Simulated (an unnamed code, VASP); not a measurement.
## Hg: VASP beside the unnamed code

INCAR

```
PREC = Accurate
ENCUT = 550
EDIFF = 1E-6
ISMEAR = 0
SIGMA = 0.15
LREAL = False
LASPH = True
NELM = 120
ALGO = Normal
ISIF = 2
LWAVE = False
LCHARG = False
GGA = PS
IVDW = 12
NBANDS = 27
GGA_COMPAT = False
```

The input KPOINTS:

```
Automatic mesh
0
Gamma
  18 18 10
```

File POSCAR:

```
Hg
1.0
    2.9964000000      0.0000000000      0.0000000000
   -1.4982000000      2.5949585199      0.0000000000
    0.0000000000      0.0000000000      5.7834000000
Hg
2
Direct
    0.6666666667      0.3333333333      0.7500000000
    0.3333333333      0.6666666667      0.2500000000
```

Input for the unnamed code:

```yaml
crystal:
  lattice:
    - [2.9964, 0.0, 0.0]
    - [-1.4982, 2.5949585199, 0.0]
    - [0.0, 0.0, 5.7834]
  atoms:
    - { symbol: Hg, position: [0.6666666667, 0.3333333333, 0.75] }
    - { symbol: Hg, position: [0.3333333333, 0.6666666667, 0.25] }
basis:
  ecutwfc: 420
kpoints:
  mp_grid: { grid: [18, 18, 10] }
hamiltonian:
  xc: pbesol
  dispersion: d3bj
scf:
  occupations: { method: gaussian, width: 0.15 }
output:
  forces: true
  stress: true
  eigenvalues: true
```

Alike in both runs: task single point; functional PBEsol; dispersion D3(BJ); k mesh 18 × 18 × 10; occupations gaussian, width 0.15 eV; no spin polarisation.

|  | VASP | unnamed code |
| --- | --- | --- |
| version | VASP 6.6.1 | unnamed code |
| potentials or method | VASP PAW PBE potentials, release 64 (Hg_sv_GW) | scalar-relativistic, plane waves, PAW |
| plane-wave cutoff (eV) | 550 | 420 |
| valence electrons in the cell | 40 | 40 |

VASP gave:

- gap on the k mesh at the Fermi level (eV): none
- pressure (GPa): -1.4
- traceless stress, the component that is largest in VASP (GPa): -1.50

Task: What did the unnamed code give for the same quantities?

Result: gap on the k mesh at the Fermi level (eV): none; pressure (GPa): -1.2; traceless stress, the component that is largest in VASP (GPa): -1.42.

VASP's potentials were made for PBE, not for PBEsol. A gap of «none» marks a metal or a gap that the smearing closes.

Neither program's run includes spin-orbit coupling.

Time and hardware:

|  | VASP | unnamed code |
| --- | --- | --- |
| wall time | not given | 2.5 s |
| run on | 1 core | 1 thread |
| processor | Intel Xeon Platinum 8259CL (Skylake/Cascade Lake) | AMD EPYC 9R45 (Zen 5) |
| launch command | `mpirun -np 1 vasp_std > vasp.out` | `dft run input.yaml --threads 1 --pin off --max-ram 2048MiB --backend cpu --events-out ev --progress --plain --runs-dir out` |

Each run was timed once on a shared host, so it is rough. A run may also have computed things that aren't shown. The unnamed code was a development build. These times show the scale of the cost.
